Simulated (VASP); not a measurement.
# Ce2VO4 (I4/mmm) in VASP: further runs, part 2 of 2

VASP 6.6.1. Earlier steps stand in the parts before.

**3. Single point, r2SCAN**

Contents of POSCAR:

```
Ce2VO4
1.0
    0.0000000000      3.8437309900      0.0000000000
    3.8437309900      0.0000000000      0.0000000000
    1.9218649900      1.9218649900     -6.1346546900
Ce O V
2 4 1
Direct
    0.3560000000      0.3560000000      0.2880000000
    0.6440000000      0.6440000000      0.7120000000
    0.5000000000      0.0000000000      0.0000000000
    0.0000000000      0.5000000000      0.0000000000
    0.1660000000      0.1660000000      0.6680000000
    0.8340000000      0.8340000000      0.3320000000
    0.0000000000      0.0000000000      0.0000000000
```

Contents of INCAR.step1:

```
SYSTEM = Ce2VO4
PREC = Accurate
ENCUT = 800
ISMEAR = -4
SIGMA = 0.1
LREAL = .False.
LASPH = .True.
NELM = 200
NBANDS = 40
GGA = PE
ALGO = Normal
EDIFF = 1E-5
LWAVE = .True.
LCHARG = .False.
GGA_COMPAT = .False.
LMAXMIX = 6
```

Contents of INCAR.step2:

```
SYSTEM = Ce2VO4
PREC = Accurate
ENCUT = 800
EDIFF = 1E-6
ISMEAR = -4
SIGMA = 0.1
LREAL = .False.
LASPH = .True.
NELM = 200
ALGO = Normal
ISIF = 2
LWAVE = .False.
LCHARG = .False.
METAGGA = R2SCAN
LMIXTAU = .True.
NBANDS = 40
ISTART = 1
GGA_COMPAT = .False.
LMAXMIX = 6
```

Contents of KPOINTS:

```
Automatic mesh
0
Gamma
  5 5 5
  0 0 0
```

Potentials or basis: VASP PAW PBE potentials, release 64 (Ce, O, V_sv).

Started as:

```bash
cat potpaw_PBE.64/Ce/POTCAR potpaw_PBE.64/O/POTCAR potpaw_PBE.64/V_sv/POTCAR > POTCAR
cp INCAR.step1 INCAR
mpirun -np 1 vasp_std > vasp.out
cp INCAR.step2 INCAR
mpirun -np 1 vasp_std > vasp.out
```

OUTCAR:

```text
SYSTEM = Ce2VO4
   PREC = Accurate
   ENCUT = 800
   EDIFF = 1E-6
   ISMEAR = -4
   LREAL = .False.
   LASPH = .True.
   NELM = 200
   ISIF = 2
   METAGGA = R2SCAN
   ISTART = 1

 ion  position               nearest neighbor table
   1  0.356  0.356  0.288-   5 2.33
   2  0.644  0.644  0.712-   6 2.33
   3  0.500  0.000  0.000-   7 1.92   7 1.92
   4  0.000  0.500  0.000-   7 1.92   7 1.92
   5  0.166  0.166  0.668-   7 2.04   1 2.33
[... 978 lines left out ...]
  -------------------------------------------------------------------------------------
  Total       -2.2172695     -2.2172695     -1.2490363     -0.0000000     -0.0000001     -0.0000001
  in kB      -39.1952082    -39.1952082    -22.0795152     -0.0000000     -0.0000018     -0.0000018
  external PRESSURE =     -33.4899772 kB  Pullay stress =       0.0000000 kB

 VOLUME and BASIS-vectors are now :
 -----------------------------------------------------------------------------
  energy-cutoff  :      800.00
  volume of cell :       90.64
      direct lattice vectors                 reciprocal lattice vectors
     0.000000000  3.843730990  0.000000000     0.000000000  0.260163888  0.081504159
     3.843730990  0.000000000  0.000000000     0.260163888  0.000000000  0.081504159
     1.921864990  1.921864990 -6.134654690     0.000000000  0.000000000 -0.163008360

 POSITION                                       TOTAL-FORCE (eV/Angst)
 -----------------------------------------------------------------------------------
      1.92187      1.92187     -1.76678         0.000000      0.000000      0.101614
      3.84373      3.84373     -4.36787        -0.000000     -0.000000     -0.101614
      0.00000      1.92187      0.00000        -0.000000      0.000000      0.000000
      1.92187      0.00000      0.00000        -0.000000     -0.000000      0.000000
      1.92187      1.92187     -4.09795         0.000000      0.000000      0.759478
      3.84373      3.84373     -2.03671        -0.000000     -0.000000     -0.759478
      0.00000      0.00000      0.00000         0.000000      0.000000      0.000000
 -----------------------------------------------------------------------------------
    total drift:                                0.000000      0.000000      0.000000

  FREE ENERGIE OF THE ION-ELECTRON SYSTEM (eV)
  ---------------------------------------------------
  free  energy   TOTEN  =      -120.9419204597 eV

  energy  without entropy=     -120.9419204597  energy(sigma->0) =     -120.94192046
```

Run time: 13 min. Hardware: 1 thread of Intel Xeon 8259CL, shared host; peak memory 0.4 GiB.

What came out:

- Free energy: -120.9419 eV
- Pressure: -3.3 GPa
- Largest force: 0.759 eV/Å
- Band gap on the k mesh: zero (an odd number of electrons rules out a gap without spin polarisation)

Forces in eV/Å, atoms in the order of the input:
```
Ce   0.000  0.000  0.102
Ce   0.000  0.000 -0.102
O    0.000  0.000  0.000
O    0.000  0.000  0.000
O    0.000  0.000  0.759
O    0.000  0.000 -0.759
V    0.000  0.000  0.000
```

Stress tensor (GPa, compression positive):
```
-3.92  0.00  0.00
 0.00 -3.92  0.00
 0.00  0.00 -2.21
```

Levels at points of the mesh, in eV from the Fermi level:
```csv
k point,band 26,band 27,band 28,band 29,band 30,band 31,band 32,band 33,band 34,band 35
"(0.00, 0.00, 0.00)",-4.50,-4.50,-4.42,-1.34,-0.83,-0.83,-0.77,-0.13,0.42,0.52
```

Caveat: the cell stands under tension; the PAW data sets were made with another functional, which shifts forces and pressure a little; spin-orbit coupling is left out, which moves the levels of the heavy elements; an odd number of electrons without spin polarisation forces a metal; a magnetic or distorted state may lie lower; the run has no spin polarisation; semilocal functionals describe open f shells poorly, which spoils levels, moments and volumes; tetrahedron occupations give inexact forces and stress in metals. With open d or f shells a metallic result of r2SCAN can be an artefact of self-interaction; +U or a hybrid may open a gap.

**4. Single point, r2SCAN+D3(BJ)**

POSCAR is that of step 3.

Contents of INCAR.step1:

```
ALGO = Normal
EDIFF = 1E-5
ENCUT = 800
GGA = PE
GGA_COMPAT = F
ISMEAR = -1
LASPH = T
LCHARG = F
LMAXMIX = 6
LREAL = F
LWAVE = T
NBANDS = 40
NELM = 200
PREC = Accurate
SIGMA = 0.1
```

Contents of INCAR.step2:

```
ALGO = Normal
EDIFF = 1E-6
ENCUT = 800
GGA_COMPAT = F
ISIF = 2
ISMEAR = -1
ISTART = 1
IVDW = 12
LASPH = T
LCHARG = F
LMAXMIX = 6
LMIXTAU = T
LREAL = F
LWAVE = F
METAGGA = R2SCAN
NBANDS = 40
NELM = 200
PREC = Accurate
SIGMA = 0.1
VDW_A1 = 0.49484001
VDW_A2 = 5.73083694
VDW_S6 = 1.0
VDW_S8 = 0.78981345
```

Contents of KPOINTS:

```
k-points
0
Gamma
  5 5 5
```

Potentials or basis: VASP PAW PBE potentials, release 64 (Ce, O, V_sv).

Started as:

```bash
cat potpaw_PBE.64/Ce/POTCAR potpaw_PBE.64/O/POTCAR potpaw_PBE.64/V_sv/POTCAR > POTCAR
cp INCAR.step1 INCAR
mpirun -np 1 vasp_std > vasp.out
cp INCAR.step2 INCAR
mpirun -np 1 vasp_std > vasp.out
```

OUTCAR:

```text
EDIFF = 1E-6
   ENCUT = 800
   ISIF = 2
   ISMEAR = -1
   ISTART = 1
   IVDW = 12
   LASPH = T
   LREAL = F
   METAGGA = R2SCAN
   NELM = 200
   PREC = Accurate
 IVDW          = 12

 ion  position               nearest neighbor table
   1  0.356  0.356  0.288-   5 2.33
   2  0.644  0.644  0.712-   6 2.33
   3  0.500  0.000  0.000-   7 1.92   7 1.92
   4  0.000  0.500  0.000-   7 1.92   7 1.92
   5  0.166  0.166  0.668-   7 2.04   1 2.33
   6  0.834  0.834  0.332-   7 2.04   2 2.33
   7  0.000  0.000  0.000-   3 1.92   4 1.92   4 1.92   3 1.92   5 2.04   6 2.04

  LATTYP: Found a body centered tetragonal cell.
 ALAT       =     3.8437309900
 C/A-ratio  =     3.1920312353

  Lattice vectors:

 A1 = (  -1.9218649900,   1.9218660000,   6.1346546900)
 A2 = (   1.9218660000,  -1.9218649900,   6.1346546900)
 A3 = (   1.9218649900,   1.9218649900,  -6.1346546900)

Analysis of symmetry for initial positions (statically):
=====================================================================
 Subroutine PRICEL returns:
 Original cell was already a primitive cell.

 Routine SETGRP: Setting up the symmetry group for a
 body centered tetragonal supercell.

 Subroutine GETGRP returns: Found 16 space group operations
 (whereof 16 operations were pure point group operations)
 out of a pool of 16 trial point group operations.

The static configuration has the point symmetry D_4h.

Analysis of symmetry for dynamics (positions and initial velocities):
=====================================================================
 Subroutine PRICEL returns:
 Original cell was already a primitive cell.

 Routine SETGRP: Setting up the symmetry group for a
 body centered tetragonal supercell.

 Subroutine GETGRP returns: Found 16 space group operations
 (whereof 16 operations were pure point group operations)
 out of a pool of 16 trial point group operations.

The dynamic configuration has the point symmetry D_4h.

 Subroutine INISYM returns: Found 16 space group operations
 (whereof 16 operations are pure point group operations),
 and found     1 'primitive' translations

----------------------------------------------------------------------------------------

                                     Primitive cell

  volume of cell :      90.6350

  direct lattice vectors                    reciprocal lattice vectors
     0.000000000  3.843730990  0.000000000     0.000000000  0.260163888  0.081504159
     3.843730990  0.000000000  0.000000000     0.260163888  0.000000000  0.081504159
     1.921864990  1.921864990 -6.134654690     0.000000000  0.000000000 -0.163008360

  length of vectors
     3.843730990  3.843730990  6.709777809     0.272631944  0.272631944  0.163008360

  position of ions in fractional coordinates (direct lattice)
     0.356000000  0.356000000  0.288000000
     0.644000000  0.644000000  0.712000000
     0.500000000  0.000000000  0.000000000
     0.000000000  0.500000000  0.000000000
     0.166000000  0.166000000  0.668000000
     0.834000000  0.834000000  0.332000000
     0.000000000  0.000000000  0.000000000

[... 32 lines left out ...]
 ===========================================

 Found     18 irreducible k-points:

 Following reciprocal coordinates:
            Coordinates               Weight
  0.000000  0.000000  0.000000      1.000000
  0.200000  0.000000 -0.000000      8.000000
  0.400000  0.000000 -0.000000      8.000000
  0.200000  0.200000 -0.000000      8.000000
  0.400000  0.200000  0.000000     16.000000
 -0.400000  0.200000  0.000000     16.000000
[... 10 lines left out ...]
  0.000000  0.000000  0.400000      2.000000
 -0.200000  0.000000  0.400000      4.000000
   k-points           NKPTS =     18   k-points in BZ     NKDIM =     18   number of bands    NBANDS=     40
   number of dos      NEDOS =    301   number of ions     NIONS =      7
   total plane-waves  NPLWV =  82944
   dimension x,y,z NGX =    36 NGY =   36 NGZ =   64
   dimension x,y,z NGXF=    72 NGYF=   72 NGZF=  128
   ions per type =               2   4   1
   NGX,Y,Z   is equivalent  to a cutoff of  15.57, 15.57, 15.86 a.u.
   NGXF,Y,Z  is equivalent  to a cutoff of  31.14, 31.14, 31.71 a.u.
 SYSTEM =  unknown system
   PREC   = accura    normal or accurate (medium, high low for compatibility)
   ISTART =      1    job   : 0-new  1-cont  2-samecut
   ICHARG =      0    charge: 1-file 2-atom 10-const
   ISPIN  =      1    spin polarized calculation?
   LNONCOLLINEAR =      F non collinear calculations
   LSORBIT =      F    spin-orbit coupling
   LASPH  =      T    aspherical Exc in radial PAW
   ENCUT  =  800.0 eV  58.80 Ry    7.67 a.u.   8.86  8.86 15.47*2*pi/ulx,y,z
   NELM   =    200;   NELMIN=  2; NELMDL=  0     # of ELM steps
   EDIFF  = 0.1E-05   stopping-criterion for ELM
   LREAL  =      F    real-space projection
   EDIFFG = 0.1E-04   stopping-criterion for IOM
   NSW    =      0    number of steps for IOM
   IBRION =     -1    ionic relax: 0-MD 1-quasi-New 2-CG
   NFREE  =      0    steps in history (QN), initial steepest desc. (CG)
   ISIF   =      2    stress and relaxation
   ISYM   =      2    0-nonsym 1-usesym 2-fastsym
   POTIM  = 0.5000    time-step for ionic-motion
   TEBEG  =    0.0;   TEEND  =   0.0 temperature during run
   PSTRESS=    0.0 pullay stress
   NELECT =      61.0000    total number of electrons
   NUPDOWN=      -1.0000    fix difference up-down
   EMIN   =  10.00;   EMAX   =-10.00  energy-range for DOS
   EFERMI =   0.00;   METHOD = LEGACY
   ISMEAR =    -1;   SIGMA  =   0.10  broadening in eV -4-tet -1-fermi 0-gaus
   EFERMI_NEDOS =   21; number of points for ismear=-14 and -15
   IALGO  =     38    algorithm
   IMIX   =      4    mixing-type and parameters
     AMIX     =   0.40;   BMIX     =  1.00
     AMIX_MAG =   1.60;   BMIX_MAG =  1.00
  volume/ion in A,a.u.               =      12.95        87.38
  Fermi-wavevector in a.u.,A,eV,Ry     =   1.434672  2.711138 28.004666  2.058285
  Thomas-Fermi vector in A             =   2.554055
   LORBIT       =      0    0 simple, 1 ext, 2 COOP (PROOUT), +10 PAW based schemes
   METAGGA = R2SCAN    functional components
   LHFCALC =     F    Hartree Fock is set to
   AEXX    =    0.0000 exact exchange contribution
   IVDW    =    12    specifies the selected vdW correction
   LEPSILON=     F    determine dielectric tensor
   LRPA    =     F    only Hartree local field effects (RPA)
 non-spin polarized calculation
  energy-cutoff  :      800.00
  volume of cell :       90.64
 maximum number of plane-waves:      4685
   NGX = 17   NGY = 17   NGZ = 31

 number of electron      61.0000004 magnetization

 Free energy of the ion-electron system (eV)
  ---------------------------------------------------
  ext. energy  EPLUGINS =         0.00000000
  ---------------------------------------------------
  free energy    TOTEN  =      -121.22478033 eV

  energy without entropy =     -120.84148681  energy(sigma->0) =     -121.03313357

 E-fermi :  10.0208     XC(G=0): -12.4838

 val. band max:       10.0133882280   @ k =   0.2000   0.0000  -0.0000
 cond. band min:      10.0219073887   @ k =  -0.4000   0.4000   0.0000
 fundamental gap:      0.0085191607
 Fermi energy:        10.0208028219

 k-point     1 :       0.0000    0.0000    0.0000
  band No.  band energies     occupation
      1     -57.7847      2.00000
      2     -30.6727      2.00000
      3     -30.6727      2.00000
      4     -30.4613      2.00000
      5     -26.6138      2.00000
      6     -26.4052      2.00000
[... 763 lines left out ...]
     39      10.6636      0.00323
     40      10.6775      0.00281

------------------------ aborting loop because EDIFF is reached ----------------------------------------

 Edisp (eV)   -1.01081

 E8    (eV) :    -0.3791

  FORCE on cell =-STRESS in cart. coord.  units (eV):
  Direction    XX          YY          ZZ          XY          YZ          ZX
  --------------------------------------------------------------------------------------
  -------------------------------------------------------------------------------------
  Total      -3.09974    -3.09974    -1.93196    -0.00000    -0.00000    -0.00000
  in kB     -54.79480   -54.79480   -34.15173    -0.00000    -0.00000    -0.00000
  external pressure =      -47.91 kB  Pullay stress =        0.00 kB

 VOLUME and BASIS-vectors are now :
 -----------------------------------------------------------------------------
  energy-cutoff  :      800.00
  volume of cell :       90.64
      direct lattice vectors                 reciprocal lattice vectors
     0.000000000  3.843730990  0.000000000     0.000000000  0.260163888  0.081504159
     3.843730990  0.000000000  0.000000000     0.260163888  0.000000000  0.081504159
     1.921864990  1.921864990 -6.134654690     0.000000000  0.000000000 -0.163008360

 POSITION                                       TOTAL-FORCE (eV/Angst)
 -----------------------------------------------------------------------------------
      1.92187      1.92187     -1.76678         0.000000      0.000000      0.153209
      3.84373      3.84373     -4.36787        -0.000000     -0.000000     -0.153209
      0.00000      1.92187      0.00000         0.000000      0.000000      0.000000
      1.92187      0.00000      0.00000         0.000000      0.000000      0.000000
      1.92187      1.92187     -4.09795         0.000000      0.000000      0.833165
      3.84373      3.84373     -2.03671        -0.000000     -0.000000     -0.833165
      0.00000      0.00000      0.00000        -0.000000     -0.000000      0.000000
 -----------------------------------------------------------------------------------
    total drift:                                0.000000      0.000000      0.000000

  FREE ENERGIE OF THE ION-ELECTRON SYSTEM (eV)
  ---------------------------------------------------
  free  energy   TOTEN  =      -122.2355865124 eV

  energy  without entropy=     -121.8522929968  energy(sigma->0) =     -122.04393975
```

It took 11 min on 1 thread of Intel Xeon 8259CL, shared host; peak memory 0.4 GiB.

Results:

```yaml
Free_energy: -122.2356 eV
Pressure: -4.8 GPa
Largest_force: 0.833 eV/Å
Band_gap_on_the_k_mesh: zero (an odd number of electrons rules out a gap without spin polarisation)
Dispersion_energy_per_atom: -0.144 eV
```

Forces on the atoms (eV/Å):
```
Ce   0.000  0.000  0.153
Ce   0.000  0.000 -0.153
O    0.000  0.000  0.000
O    0.000  0.000  0.000
O    0.000  0.000  0.833
O    0.000  0.000 -0.833
V    0.000  0.000  0.000
```

Levels at points of the mesh, in eV from the Fermi level:
```tsv
k point	band 28	band 29	band 30	band 31	band 32	band 33
(0.00, 0.00, 0.00)	-4.43	-1.33	-0.83	-0.83	-0.76	-0.10
```

Caveat: the cell stands under tension; the PAW data sets were made with another functional, which shifts forces and pressure a little; spin-orbit coupling is left out, which moves the levels of the heavy elements; an odd number of electrons without spin polarisation forces a metal; a magnetic or distorted state may lie lower; the run has no spin polarisation; semilocal functionals describe open f shells poorly, which spoils levels, moments and volumes.

**5. Overview**

| level | smearing | gap on the mesh (eV) | pressure (GPa) | largest force (eV/Å) |
| --- | --- | --- | --- | --- |
| r2SCAN | fermi-dirac 0.1 eV | none | -3.0 | 0.83 |
| r2SCAN | tetrahedron | none | -3.3 | 0.76 |
| r2SCAN+D3(BJ) | fermi-dirac 0.1 eV | none | -4.8 | 0.83 |

Alike in all rows: task single point; potentials or basis VASP PAW PBE potentials, release 64 (Ce, O, V_sv); no spin polarisation; cell as given; k mesh 5 × 5 × 5; cutoff (eV) 800.

The pressure there spans -4.8 GPa (r2SCAN+D3(BJ)) to -3.0 GPa (r2SCAN); a positive pressure means that this level wants a larger cell, a negative one a smaller.

Caveats: the PAW data sets were made with another functional, which shifts forces and pressure a little; spin-orbit coupling is left out, which moves the levels of the heavy elements; an odd number of electrons without spin polarisation forces a metal; a magnetic or distorted state may lie lower; the run has no spin polarisation; semilocal functionals describe open f shells poorly, which spoils levels, moments and volumes; the cell stands under tension (at least some runs).

Total energies depend on the potentials used, so only differences within one code and one set of settings carry meaning.
